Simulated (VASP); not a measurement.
Input of a VASP 6.6.1 run:

The input INCAR:

```
PREC = Accurate
ENCUT = 600
EDIFF = 1E-6
ISMEAR = -1
SIGMA = 0.1
LREAL = False
LASPH = True
NELM = 120
ALGO = Normal
ISIF = 2
LWAVE = False
LCHARG = False
GGA = PE
NBANDS = 32
GGA_COMPAT = False
```

The input KPOINTS:

```
Automatic mesh
0
Gamma
  3 3 3
```

File POSCAR:

```
Ca3PbN
1.0
    5.9539870000      0.0000000000      0.0000000000
    0.0000000000      5.9539870000      0.0000000000
    0.0000000000      0.0000000000      5.9539870000
Ca Pb N
3 1 1
Direct
    0.5000000000      0.5000000000      0.0000000000
    0.5000000000      0.0000000000      0.5000000000
    0.0000000000      0.5000000000      0.5000000000
    0.5000000000      0.5000000000      0.5000000000
    0.0000000000      0.0000000000      0.0000000000
```

Potentials or basis: VASP PAW PBE potentials, release 64 (Ca_sv, Pb_d, N).

Run with:

```console
$ cat potpaw_PBE.64/Ca_sv/POTCAR potpaw_PBE.64/Pb_d/POTCAR potpaw_PBE.64/N/POTCAR > POTCAR
$ mpirun -np 1 vasp_std > vasp.out
```

Q: Predict the band gap on the k mesh.

A: Zero (an odd number of electrons rules out a gap without spin polarisation).

Q: Predict the pressure.

A: -0.8 GPa.

Caveat: spin-orbit coupling is left out, which moves the levels of the heavy elements.

Run time: the PBE single point behind this (5 atoms in its input) took 2.2 min of wall time on one MPI rank of Intel Xeon 8481C. The host was shared, so the time is rough.
